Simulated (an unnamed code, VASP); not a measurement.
**Al2Cu in VASP and in the unnamed code**

INCAR

```
  PREC = Accurate
  ENCUT = 520
  EDIFF = 1E-6
  ISMEAR = 0
  SIGMA = 0.15
  LREAL = F
  LASPH = T
  NELM = 60
  ALGO = Fast
  ISIF = 2
  LWAVE = F
  LCHARG = T
  GGA = PS
  LELF = T
  LVHAR = T
  NBANDS = 16
```

KPOINTS

```
Automatic mesh
0
Gamma
  12 12 16
```

POSCAR

```
Al2Cu
1.0
    4.0841721988      0.0000000000      0.0102104305
    0.0000000000      4.0841721988      0.0000000000
    0.0071159869      0.0000000000      2.8463947459
Al Cu
2 1
Direct
    0.5000000000      0.0000000000      0.5000000000
    0.0000000000      0.5000000000      0.5000000000
    0.0000000000      0.0000000000      0.0000000000
```

Input for the unnamed code:

```yaml
crystal:
  lattice:
    - [4.0841721988, 0.0, 0.0102104305]
    - [0.0, 4.0841721988, 0.0]
    - [0.0071159869, 0.0, 2.8463947459]
  atoms:
    - { symbol: Al, position: [0.5, 0.0, 0.5] }
    - { symbol: Al, position: [0.0, 0.5, 0.5] }
    - { symbol: Cu, position: [0.0, 0.0, 0.0] }
basis:
  ecutwfc: 420
kpoints:
  mp_grid: { grid: [12, 12, 16] }
hamiltonian:
  xc: pbesol
scf:
  occupations: { method: gaussian, width: 0.15 }
output:
  forces: true
  stress: true
  eigenvalues: true
```

Change from the starting cell: strain +0.0050 x Voigt [0, 0, 0, 0, 1, 0], atoms carried along.

Alike in both runs: task single point; functional PBEsol; k mesh 12 × 12 × 16; occupations gaussian, width 0.15 eV; no spin polarisation.

```csv
,VASP,unnamed code
version,VASP 6.6.1,unnamed code
potentials or method,"VASP PAW PBE potentials, release 64 (Al, Cu)","scalar-relativistic, plane waves, PAW"
plane-wave cutoff (eV),520,420
valence electrons in the cell,17,25
```

```csv
,VASP,unnamed code,unnamed code less VASP
gap on the k mesh at the Fermi level (eV),none,none,-
pressure (GPa),0.0,0.1,+0.03
"traceless stress, the component that is largest in VASP (GPa)",-0.49,-0.49,-0.001
```

VASP's potentials were made for PBE, not for PBEsol. A gap of «none» marks a metal or a gap that the smearing closes. VASP's potentials hold 17 valence electrons a cell and the unnamed code's 25, so a difference there can come from the potentials and not from the codes.

Run times:

|  | VASP | unnamed code |
| --- | --- | --- |
| wall time | not given | 29 s |
| run on | 1 core | 1 thread |
| processor | Intel Xeon Platinum 8488C (Sapphire Rapids) | Arm Neoverse V2 |
| launch command | `mpirun -np 1 vasp_std > vasp.out` | `dft run input.yaml --threads 1 --pin off --max-ram 2560MiB --backend cpu --events-out ev --progress --plain --runs-dir out` |

Each run was timed once on a shared host, so it is rough. A time includes anything else that the run computed. The unnamed code was a development build. These times show the scale of the cost.
